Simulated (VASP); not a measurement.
Here is a VASP 6.6.1 calculation.

The input INCAR:

```
PREC = Accurate
ENCUT = 400
EDIFF = 1E-8
ISMEAR = -1
SIGMA = 0.05
LREAL = False
LASPH = True
NELM = 120
ALGO = Normal
ISIF = 2
LWAVE = False
LCHARG = False
GGA = CA
LEFG = True
NBANDS = 13
GGA_COMPAT = False
```

KPOINTS

```
regular mesh
0
Gamma
  14 14 14
```

File POSCAR:

```
W
1.0
    0.0000000000      2.0300000000      2.0706000000
    2.0300000000      0.0000000000      2.0706000000
    2.0300000000      2.0300000000      0.0000000000
W
1
Direct
    0.0000000000      0.0000000000      0.0000000000
```

Potentials or basis: VASP PAW LDA potentials, release 64 (W_sv).

The run is started by

```bash
$ cat potpaw_LDA.64/W_sv/POTCAR > POTCAR
$ mpirun -np 1 vasp_std > vasp.out
```

Estimate the band gap on the k mesh.

zero (bands 7 and 8 overlap by 3.57 eV).

Estimate the pressure.

-21.0 GPa.

Electric field gradients, principal values (V/Å²):
| atom | least | middle | greatest (by size) |
| --- | --- | --- | --- |
| 1 W | 5.069 | 5.070 | -10.138 |

Caveat: the cell differs from its parent crystal (zz strain of +2 %); the stress differs along the axes, from -23 to -17 GPa; without QUAD_EFG the Cq values of the log hold for a quadrupole moment of 1 mb, not for the nuclei; spin-orbit coupling is left out, which moves the levels of the heavy elements.

Run time: the VASP run behind this took 23 s of wall time on one MPI rank of Intel Xeon (Emerald Rapids). The host was shared with other jobs.
